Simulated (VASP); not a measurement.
Set up this calculation in VASP 6.6.1, as the native input.

| Item | Value |
| --- | --- |
| Task | relaxation of cell and atoms |
| Functional | PBE |
| Potentials or basis | VASP PAW PBE potentials, release 64 (Cd, Sb, O) |
| Cutoff | 800 eV |
| k mesh | 4 × 2 × 2 |
| Occupations | gaussian, width 0.15 eV |
| Spin | no spin polarisation |
| Dipole correction | no |
| Second try | not_converged |
| Further INCAR settings | ALGO = All; EDIFF = 1e-07; IBRION = 2; EDIFFG = -0.08; NSW = 36; ISIF = 3 |

The structure of CdSb2O4 lies in POSCAR:

```
CdSb2O4
1.0
    3.4850999000      0.0000000000      0.0000000000
   -0.0107457300      5.9716318100      0.0000000000
   -1.7256376400     -1.4421427200      5.5793559900
Cd Sb O
1 2 4
Direct
    0.0000000000      0.5000000000      0.0000000000
    0.7685278100      0.7641999100      0.5375885400
    0.2314721900      0.2358000900      0.4624114600
    0.8480338500      0.1509443800      0.6968292000
    0.3711528500      0.6068188000      0.7421265200
    0.1519661500      0.8490556200      0.3031708000
    0.6288471500      0.3931812000      0.2578734800
```

The cell was generated, and may not be a known phase.

These files were run (other wordings do the same):

INCAR

```
ALGO = All
EDIFF = 1E-7
EDIFFG = -0.08
ENCUT = 800
GGA = PE
GGA_COMPAT = False
IBRION = 2
ISEARCH = 1
ISIF = 3
ISMEAR = 0
KPAR = 4
LASPH = True
LCHARG = False
LREAL = False
LWAVE = False
NELM = 300
NELMIN = 4
NSW = 36
PREC = Accurate
SIGMA = 0.15
```

KPOINTS

```
k-points
0
Gamma
  4 2 2
```

Potentials or basis: VASP PAW PBE potentials, release 64 (Cd, Sb, O).

Command:

```sh
$ cat potpaw_PBE.64/Cd/POTCAR potpaw_PBE.64/Sb/POTCAR potpaw_PBE.64/O/POTCAR > POTCAR
$ mpirun -np 4 vasp_std > vasp.out
```

Results of the run:

```
Relaxed volume                        : 17.20 Å³/atom
Relaxed cell                          : a = 3.377 Å, b = 6.848 Å, c = 5.891 Å, α = 111.67°, β = 106.71°, γ = 89.89°
Space group after relaxing (to 0.1 Å) : C2/m (No. 12)
Energy gained by relaxing             : 269.1 meV/atom
Ionic steps                           : 32
Pressure after relaxing               : 0.1 GPa
Largest force after relaxing          : 0.058 eV/Å
Band gap on the k mesh                : 2.01 eV
```

Caveat: the k points lie up to 0.60 Å⁻¹ apart in the final cell; spin-orbit coupling is left out, which moves the levels of the heavy elements; the relaxation stopped at a loose force limit of 0.08 eV/Å, so its end isn't a converged minimum.

Wall time 10 min on 4 MPI ranks on Intel(R) Xeon(R) Platinum 8488C (Sapphire Rapids), on a shared host, peak memory 0.4 GiB a rank.
